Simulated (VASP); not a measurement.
A run of VASP 6.6.1 is set up as follows.

File INCAR:

```
SYSTEM = WS2
PREC = Accurate ; ENCUT = 520
EDIFF = 1E-7 ; ISMEAR = 0
SIGMA = 0.05 ; LREAL = .False.
LASPH = .True. ; NELM = 100
ALGO = Normal ; ISIF = 2
LWAVE = .False. ; LCHARG = .False.
GGA = PS ; NBANDS = 35
```

KPOINTS

```
Automatic mesh
0
Gamma
  12 12 2
  0 0 0
```

POSCAR

```
WS2
1.0
    3.1739402409      0.0000000000      0.0000000000
   -1.5869701204      2.7487128787      0.0000000000
    0.0000000000      0.0000000000     12.8084356442
W S
2 4
Direct
    0.3333333333      0.6666666667      0.2500000000
    0.6666666667      0.3333333333      0.7500000000
    0.3333333333      0.6666666667      0.6396781747
    0.6666666667      0.3333333333      0.1396781747
    0.3333333333      0.6666666667      0.8603218253
    0.6666666667      0.3333333333      0.3603218253
```

Potentials or basis: VASP PAW PBE potentials, release 64 (W_sv, S).

Launch:

```bash
$ cat potpaw_PBE.64/W_sv/POTCAR potpaw_PBE.64/S/POTCAR > POTCAR
$ mpirun -np 1 vasp_std > vasp.out
```

Problem. Predict the largest force.

Solution. 3.545 eV/Å.

Problem. What does it give for the band gap on the k mesh?

Solution. 0.09 eV (least direct gap 1.38 eV).

Problem. Estimate the pressure.

Solution. 15.8 GPa.

Stress tensor (GPa, compression positive):
```
 9.61  0.00  0.00
 0.00  9.61  0.00
 0.00  0.00 28.31
```

Caveat: the cell differs from its parent crystal (atoms shifted along a free coordinate); the stress differs along the axes, from 10 to 28 GPa; the PAW data sets were made with another functional, which shifts forces and pressure a little; spin-orbit coupling is left out, which moves the levels of the heavy elements; this functional lacks dispersion, which binds layers or chains, so the pressure and a relaxed spacing across them are unreliable. A k mesh can miss the band edges.

Timing: the PBEsol single point behind this (6 atoms in its input) took 78 s of wall time on one MPI rank of Intel Xeon 6975P-C (Granite Rapids). The host was shared, so the time is rough.
